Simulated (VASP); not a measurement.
# BeTe (Ibam) in VASP: relaxation of cell and atoms with PBE

Aim: the relaxation of cell and atoms of BeTe with PBE.

Program: VASP 6.6.1. These are calculated values, not measurements. Logs are shortened: lines on timing, memory, paths and dates and some standing lists are left out, and cuts for length are marked.

## 1. The cell of the first run

The structure is orthorhombic, space group Ibam (No. 72). Conventional cell: a = 8.319 Å, b = 9.588 Å, c = 7.201 Å, α = 90.00°, β = 90.00°, γ = 90.00°. Be (site symmetry m) has 4 Te at 2.43 to 2.52 Å and 1 Be at 3.27 Å within 3.3 Å. Be (site symmetry 222) has 4 Te at 2.51 Å within 3.3 Å. Within 3.3 Å of Te (site symmetry m) lie 4 Be at 2.46 to 2.52 Å. Te (site symmetry 222) has 4 Be at 2.43 Å within 3.2 Å.

The cell was generated, and may not be a known phase.

## 2. Relaxation of cell and atoms, PBE

Contents of INCAR:

```
SYSTEM = BeTe
PREC     = Accurate       ! precision mode
ENCUT    = 600            ! plane-wave cutoff, eV
EDIFF    = 1E-6           ! SCF threshold, eV
ISMEAR   = 0              ! smearing method
SIGMA    = 0.02           ! smearing width, eV
LREAL    = .False.        ! projectors in reciprocal space
LASPH    = .True.         ! aspherical terms in the spheres
NELM     = 100            ! most SCF steps
ALGO     = Normal         ! electronic algorithm
ISIF     = 3              ! what is computed and relaxed
LWAVE    = .False.        ! write WAVECAR
LCHARG   = .False.        ! write CHGCAR
GGA      = PE             ! functional
IBRION   = 2              ! ionic algorithm
NSW      = 100            ! ionic steps
EDIFFG   = -0.01          ! ionic threshold
KPAR     = 2
```

Contents of KPOINTS:

```
regular mesh
0
Gamma
  6 6 6
  0 0 0
```

Contents of POSCAR:

```
BeTe
1.0
   -4.1597124365      4.7940979898      3.6006110343
    4.1597124365     -4.7940979898      3.6006110343
    4.1597124365      4.7940979898     -3.6006110343
Be Te
6 6
Direct
    0.3500008688      0.4063839295      0.7563847983
    0.1499991312      0.9063839295      0.0563830607
    0.8500008688      0.0936160705      0.9436169393
    0.6499991312      0.5936160705      0.2436152017
    0.7500000000      0.2500000000      0.5000000000
    0.2500000000      0.7500000000      0.5000000000
    0.3442214281      0.1105323829      0.4547538110
    0.1557785719      0.6105323829      0.7663109548
    0.2500000000      0.2500000000      0.0000000000
    0.7500000000      0.7500000000      0.0000000000
    0.8442214281      0.3894676171      0.2336890452
    0.6557785719      0.8894676171      0.5452461890
```

Potentials or basis: VASP PAW PBE potentials, release 64 (Be, Te).

Run with:

```console
$ cat potpaw_PBE.64/Be/POTCAR potpaw_PBE.64/Te/POTCAR > POTCAR
$ mpirun -np 2 vasp_std > vasp.out
```

OUTCAR:

```text
SYSTEM = BeTe
   PREC = Accurate
   ENCUT = 600
   EDIFF = 1E-6
   ISMEAR = 0
   LREAL = .False.
   LASPH = .True.
   NELM = 100
   ISIF = 3
   GGA = PE
   IBRION = 2
   NSW = 100
   EDIFFG = -0.01

 ion  position               nearest neighbor table
   1  0.350  0.406  0.756-  10 2.43   9 2.43   7 2.46   8 2.52
   2  0.150  0.906  0.056-   9 2.43  10 2.43   8 2.46   7 2.52
   3  0.850  0.094  0.944-   9 2.43  10 2.43  11 2.46  12 2.52
   4  0.650  0.594  0.244-   9 2.43  10 2.43  12 2.46  11 2.52
   5  0.750  0.250  0.500-  12 2.51  11 2.51   8 2.51   7 2.51
   6  0.250  0.750  0.500-   7 2.51   8 2.51  11 2.51  12 2.51
   7  0.344  0.111  0.455-   1 2.46   6 2.51   5 2.51   2 2.52  12 3.51
   8  0.156  0.611  0.766-   2 2.46   5 2.51   6 2.51   1 2.52  11 3.51
   9  0.250  0.250  0.000-   2 2.43   3 2.43   4 2.43   1 2.43  10 3.60  10 3.60
  10  0.750  0.750  0.000-   2 2.43   3 2.43   1 2.43   4 2.43   9 3.60   9 3.60
  11  0.844  0.389  0.234-   3 2.46   5 2.51   6 2.51   4 2.52   8 3.51
  12  0.656  0.889  0.545-   4 2.46   5 2.51   6 2.51   3 2.52   7 3.51

  LATTYP: Found a body centered orthorhombic cell.
 ALAT       =     7.2012220686
 B/A-ratio  =     1.1552795892
 C/A-ratio  =     1.3314678937

  Lattice vectors:

 A1 = (   4.1597124365,  -4.7940979898,   3.6006110343)
 A2 = (  -4.1597124365,  -4.7940979898,  -3.6006110343)
 A3 = (   4.1597124365,   4.7940979898,  -3.6006110343)

Analysis of symmetry for initial positions (statically):
=====================================================================
 Subroutine PRICEL returns:
 Original cell was already a primitive cell.

 Routine SETGRP: Setting up the symmetry group for a
 body centered orthorhombic supercell.

 Subroutine GETGRP returns: Found  8 space group operations
 (whereof  4 operations were pure point group operations)
 out of a pool of  8 trial point group operations.

The static configuration has the point symmetry C_2h.
 The point group associated with its full space group is D_2h.

Analysis of symmetry for dynamics (positions and initial velocities):
=====================================================================
 Subroutine PRICEL returns:
 Original cell was already a primitive cell.

 Routine SETGRP: Setting up the symmetry group for a
 body centered orthorhombic supercell.

 Subroutine GETGRP returns: Found  8 space group operations
 (whereof  4 operations were pure point group operations)
 out of a pool of  8 trial point group operations.

The dynamic configuration has the point symmetry C_2h.
 The point group associated with its full space group is D_2h.

 Subroutine INISYM returns: Found  8 space group operations
 (whereof  4 operations are pure point group operations),
 and found     1 'primitive' translations

----------------------------------------------------------------------------------------

                                     Primitive cell

  volume of cell :     287.2145

  direct lattice vectors                    reciprocal lattice vectors
    -4.159712437  4.794097990  3.600611034     0.000000000  0.104294906  0.138865319
     4.159712437 -4.794097990  3.600611034     0.120200617  0.000000000  0.138865319
     4.159712437  4.794097990 -3.600611034     0.120200617  0.104294906  0.000000000

  length of vectors
     7.297327107  7.297327107  7.297327107     0.173669238  0.183662095  0.159140239

  position of ions in fractional coordinates (direct lattice)
     0.350000869  0.406383930  0.756384798
     0.149999131  0.906383930  0.056383061
     0.850000869  0.093616070  0.943616939
     0.649999131  0.593616070  0.243615202
     0.750000000  0.250000000  0.500000000
     0.250000000  0.750000000  0.500000000
     0.344221428  0.110532383  0.454753811
     0.155778572  0.610532383  0.766310955
     0.250000000  0.250000000  0.000000000
     0.750000000  0.750000000  0.000000000
     0.844221428  0.389467617  0.233689045
     0.655778572  0.889467617  0.545246189

  ion indices of the primitive-cell ions
   primitive index   ion index
                 1           1
                 2           2
                 3           3
                 4           4
                 5           5
                 6           6
                 7           7
                 8           8
                 9           9
                10          10
                11          11
                12          12

----------------------------------------------------------------------------------------

 KPOINTS: regular mesh

Automatic generation of k-mesh.
 Grid dimensions read from file:
 generate k-points for:    6    6    6

 Generating k-lattice:

  Cartesian coordinates                     Fractional coordinates (reciprocal lattice)
     0.000000000  0.017382484  0.023144220     0.166666667  0.000000000  0.000000000
     0.020033436  0.000000000  0.023144220     0.000000000  0.166666667  0.000000000
     0.020033436  0.017382484  0.000000000     0.000000000  0.000000000  0.166666667

  Length of vectors
     0.028944873  0.030610349  0.026523373

  Shift w.r.t. Gamma in fractional coordinates (k-lattice)
     0.000000000  0.000000000  0.000000000

 Subroutine IBZKPT returns following result:
 ===========================================

 Found     46 irreducible k-points:

 Following reciprocal coordinates:
            Coordinates               Weight
  0.000000  0.000000  0.000000      1.000000
  0.166667  0.000000 -0.000000      4.000000
  0.333333 -0.000000  0.000000      4.000000
  0.500000  0.000000 -0.000000      2.000000
  0.000000  0.166667  0.000000      4.000000
  0.166667  0.166667 -0.000000      8.000000
[... 16 lines left out ...]
 -0.166667  0.166667  0.166667      2.000000
  0.166667  0.333333  0.166667      4.000000
 [... further k-points ...]
   k-points           NKPTS =     46   k-points in BZ     NKDIM =     46   number of bands    NBANDS=     31
   number of dos      NEDOS =    301   number of ions     NIONS =     12
   total plane-waves  NPLWV = 216000
   dimension x,y,z NGX =    60 NGY =   60 NGZ =   60
   dimension x,y,z NGXF=   120 NGYF=  120 NGZF=  120
   ions per type =               6   6
   NGX,Y,Z   is equivalent  to a cutoff of  13.67, 13.67, 13.67 a.u.
   NGXF,Y,Z  is equivalent  to a cutoff of  27.34, 27.34, 27.34 a.u.
 SYSTEM =  BeTe
   PREC   = accura    normal or accurate (medium, high low for compatibility)
   ISTART =      0    job   : 0-new  1-cont  2-samecut
   ICHARG =      2    charge: 1-file 2-atom 10-const
   ISPIN  =      1    spin polarized calculation?
   LNONCOLLINEAR =      F non collinear calculations
   LSORBIT =      F    spin-orbit coupling
   LASPH  =      T    aspherical Exc in radial PAW
   ENCUT  =  600.0 eV  44.10 Ry    6.64 a.u.  14.57 14.57 14.57*2*pi/ulx,y,z
   NELM   =    100;   NELMIN=  2; NELMDL= -5     # of ELM steps
   EDIFF  = 0.1E-05   stopping-criterion for ELM
   LREAL  =      F    real-space projection
   EDIFFG = -.1E-01   stopping-criterion for IOM
   NSW    =    100    number of steps for IOM
   IBRION =      2    ionic relax: 0-MD 1-quasi-New 2-CG
   NFREE  =      1    steps in history (QN), initial steepest desc. (CG)
   ISIF   =      3    stress and relaxation
   ISYM   =      2    0-nonsym 1-usesym 2-fastsym
   POTIM  = 0.5000    time-step for ionic-motion
   TEBEG  =    0.0;   TEEND  =   0.0 temperature during run
   PSTRESS=    0.0 pullay stress
   NELECT =      48.0000    total number of electrons
   NUPDOWN=      -1.0000    fix difference up-down
   EMIN   =  10.00;   EMAX   =-10.00  energy-range for DOS
   EFERMI =   0.00;   METHOD = LEGACY
   ISMEAR =     0;   SIGMA  =   0.02  broadening in eV -4-tet -1-fermi 0-gaus
   EFERMI_NEDOS =   21; number of points for ismear=-14 and -15
   IALGO  =     38    algorithm
   IMIX   =      4    mixing-type and parameters
     AMIX     =   0.40;   BMIX     =  1.00
     AMIX_MAG =   1.60;   BMIX_MAG =  1.00
  volume/ion in A,a.u.               =      23.93       161.52
  Fermi-wavevector in a.u.,A,eV,Ry     =   0.901751  1.704062 11.063634  0.813154
  Thomas-Fermi vector in A             =   2.024870
   LORBIT       =      0    0 simple, 1 ext, 2 COOP (PROOUT), +10 PAW based schemes
   GGA     = PE    functional components
   LHFCALC =     F    Hartree Fock is set to
   AEXX    =    0.0000 exact exchange contribution
   IVDW    =     0    specifies the selected vdW correction
   LEPSILON=     F    determine dielectric tensor
   LRPA    =     F    only Hartree local field effects (RPA)
 conjugate gradient relaxation of ions
 non-spin polarized calculation
 Gauss-broadening in eV      SIGMA  =   0.02
  energy-cutoff  :      600.00
  volume of cell :      287.21
 maximum number of plane-waves:      9619
 NGX is ok and might be reduce to    60

--------------------------------------- Ionic step        1  -------------------------------------------

 number of electron      48.0000000 magnetization

 Free energy of the ion-electron system (eV)
  ---------------------------------------------------
  ext. energy  EPLUGINS =         0.00000000
  ---------------------------------------------------
  free energy    TOTEN  =       -42.90434758 eV

  energy without entropy =      -42.90434758  energy(sigma->0) =      -42.90434758

------------------------ aborting loop because EDIFF is reached ----------------------------------------

  FORCE on cell =-STRESS in cart. coord.  units (eV):
  Direction    XX          YY          ZZ          XY          YZ          ZX
  --------------------------------------------------------------------------------------
  -------------------------------------------------------------------------------------
  Total        0.3065614      0.2776772      0.5791116      0.0000000      0.0000000      0.0000000
  in kB        1.7101005      1.5489749      3.2304752      0.0000000      0.0000000      0.0000000
  external PRESSURE =       2.1631835 kB  Pullay stress =       0.0000000 kB
[... 123 lines left out ...]
  energy  without entropy=      -42.9052165599  energy(sigma->0) =      -42.90521656

--------------------------------------- Ionic step        4  -------------------------------------------

 number of electron      48.0000000 magnetization

 Free energy of the ion-electron system (eV)
  ---------------------------------------------------
  ext. energy  EPLUGINS =         0.00000000
  ---------------------------------------------------
  free energy    TOTEN  =       -42.90521704 eV

  energy without entropy =      -42.90521704  energy(sigma->0) =      -42.90521704

 E-fermi :   4.7104     XC(G=0):  -8.7259

 val. band max:        4.6151038231   @ k =   0.0000   0.0000   0.0000
 cond. band min:       6.0590281105   @ k =  -0.3333   0.3333   0.3333
 fundamental gap:      1.4439242874
 Fermi energy:         4.7104139203

 k-point     1 :       0.0000    0.0000    0.0000
  band No.  band energies     occupation
      1      -7.7476      2.00000
      2      -6.4123      2.00000
      3      -6.4116      2.00000
      4      -6.1290      2.00000
      5      -5.9392      2.00000
      6      -5.8546      2.00000
[... 805 lines left out ...]
     30       7.6610      0.00000
     31       8.0315      0.00000

 [... further k-points ...]

------------------------ aborting loop because EDIFF is reached ----------------------------------------

  FORCE on cell =-STRESS in cart. coord.  units (eV):
  Direction    XX          YY          ZZ          XY          YZ          ZX
  --------------------------------------------------------------------------------------
  -------------------------------------------------------------------------------------
  Total       -0.0172133     -0.0554020      0.0378715     -0.0000000      0.0000000      0.0000000
  in kB       -0.0956406     -0.3078240      0.2104214     -0.0000000      0.0000000      0.0000000
  external PRESSURE =      -0.0643478 kB  Pullay stress =       0.0000000 kB
[... 27 lines left out ...]
  FREE ENERGIE OF THE ION-ELECTRON SYSTEM (eV)
  ---------------------------------------------------
  free  energy   TOTEN  =       -42.9052170441 eV

  energy  without entropy=      -42.9052170441  energy(sigma->0) =      -42.90521704

 reached required accuracy - stopping structural energy minimisation
```

Run time: 6.3 min. Hardware: 2 MPI ranks of Intel Xeon 6975P-C (Granite Rapids), shared host; peak memory 0.76 GiB.

What came out:

```
Free energy                           : -42.9052 eV
Relaxed volume                        : 24.03 Å³/atom
Relaxed cell                          : a = 7.306 Å, b = 7.306 Å, c = 7.306 Å, α = 110.51°, β = 97.89°, γ = 120.82°
Space group after relaxing (to 0.1 Å) : Ibam (No. 72)
Energy gained by relaxing             : 0.1 meV/atom
Ionic steps                           : 4
Pressure after relaxing               : 0.0 GPa
Largest force after relaxing          : 0.010 eV/Å
Band gap on the k mesh                : 1.44 eV (least direct gap 2.02 eV)
```

Forces in eV/Å, atoms in the order of the input:
```
Be   0.001  0.008  0.000
Be   0.001 -0.008  0.000
Be  -0.001  0.008  0.000
Be  -0.001 -0.008  0.000
Be   0.000  0.000  0.000
Be   0.000  0.000  0.000
Te  -0.008  0.006  0.000
Te  -0.008 -0.006  0.000
Te   0.000  0.000  0.000
Te   0.000  0.000  0.000
Te   0.008  0.006  0.000
Te   0.008 -0.006  0.000
```

Step by step:
```csv
step,energy change (eV),largest force (eV/Å),pressure (GPa),volume (Å³)
1,0.0000,0.0089,0.22,287.21
2,-0.0008,0.0126,-0.03,288.56
3,-0.0009,0.0103,-0.01,288.39
4,-0.0009,0.0100,-0.01,288.36
```

Final structure:
```yaml
crystal:
  lattice:
    - [-4.16407, 4.79865, 3.60774]
    - [4.16407, -4.79865, 3.60774]
    - [4.16407, 4.79865, -3.60774]
  atoms:
    - { symbol: Be, position: [0.34998, 0.40635, 0.75633] }
    - { symbol: Be, position: [0.15002, 0.90635, 0.05636] }
    - { symbol: Be, position: [0.84998, 0.09365, 0.94364] }
    - { symbol: Be, position: [0.65002, 0.59365, 0.24367] }
    - { symbol: Be, position: [0.75000, 0.25000, 0.50000] }
    - { symbol: Be, position: [0.25000, 0.75000, 0.50000] }
    - { symbol: Te, position: [0.34420, 0.11055, 0.45474] }
    - { symbol: Te, position: [0.15580, 0.61055, 0.76635] }
    - { symbol: Te, position: [0.25000, 0.25000, 0.00000] }
    - { symbol: Te, position: [0.75000, 0.75000, 0.00000] }
    - { symbol: Te, position: [0.84420, 0.38945, 0.23365] }
    - { symbol: Te, position: [0.65580, 0.88945, 0.54526] }
```

Levels at points of the mesh, in eV from the valence-band top:
| k point | band 22 | band 23 | band 24 | band 25 | band 26 | band 27 |
| --- | --- | --- | --- | --- | --- | --- |
| (0.00, 0.00, 0.00) | -0.43 | -0.32 | 0.00 | 2.06 | 2.35 | 2.76 |
| (0.50, 0.00, 0.00) | -1.27 | -1.12 | -1.12 | 2.12 | 2.12 | 2.50 |
| (0.00, 0.50, 0.00) | -1.49 | -0.74 | -0.74 | 2.69 | 2.69 | 3.03 |
| (0.50, 0.50, 0.00) | -1.14 | -0.96 | -0.76 | 1.85 | 2.16 | 2.91 |
| (0.50, 0.50, 0.50) | -0.98 | -0.71 | -0.54 | 1.48 | 1.88 | 2.01 |

Caveat: spin-orbit coupling is left out, which moves the levels of the heavy elements. A k mesh can miss the band edges.
